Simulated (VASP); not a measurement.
Write the native input for VASP 6.6.1 that does the following.

| Quantity | Value |
| --- | --- |
| Task | single point |
| Functional | PBE |
| Potentials or basis | VASP PAW PBE potentials, release 64 (Cd, Te) |
| Cutoff | 500 eV |
| k mesh | 4 × 4 × 4 |
| Occupations | gaussian, width 0.1 eV |
| Spin | no spin polarisation |
| Dipole correction | no |
| Further INCAR settings | ALGO = Normal; EDIFF = 1e-06; NBANDS = 43 |

The structure of Cd3Te5 lies in POSCAR:

```
Cd3Te5
1.0
    6.2430743866      0.0000000000      0.0000000000
    0.0000000000      6.2430743866      0.0000000000
    0.0000000000      0.0000000000      6.2430743866
Cd Te
3 5
Direct
    0.5000000000      0.0000000000      0.0000000000
    0.0000000000      0.5000000000      0.0000000000
    0.0000000000      0.0000000000      0.5000000000
    0.0000000000      0.5000000000      0.5000000000
    0.5000000000      0.0000000000      0.5000000000
    0.5000000000      0.5000000000      0.0000000000
    0.0000000000      0.0000000000      0.0000000000
    0.5000000000      0.5000000000      0.5000000000
```

The cell was generated, and may not be a known phase.

These files were run (other wordings do the same):

INCAR

```
ALGO = Normal
EDIFF = 1E-6
ENCUT = 500
GGA = PE
GGA_COMPAT = False
ISIF = 2
ISMEAR = 0
LASPH = True
LCHARG = False
LREAL = False
LWAVE = False
NBANDS = 43
NELM = 120
PREC = Accurate
SIGMA = 0.1
```

KPOINTS

```
k-points
0
Gamma
  4 4 4
```

Potentials or basis: VASP PAW PBE potentials, release 64 (Cd, Te).

Launch:

```sh
$ cat potpaw_PBE.64/Cd/POTCAR potpaw_PBE.64/Te/POTCAR > POTCAR
$ mpirun -np 1 vasp_std > vasp.out
```

Results of the run:

```yaml
Pressure: -1.0 GPa
Band_gap_on_the_k_mesh: zero (bands 33 and 34 overlap by 1.67 eV)
```

Caveat: spin-orbit coupling is left out, which moves the levels of the heavy elements.

Run time: 120 s on 1 thread of Intel Xeon 8481C, with other jobs on the host, peak memory 0.35 GiB.
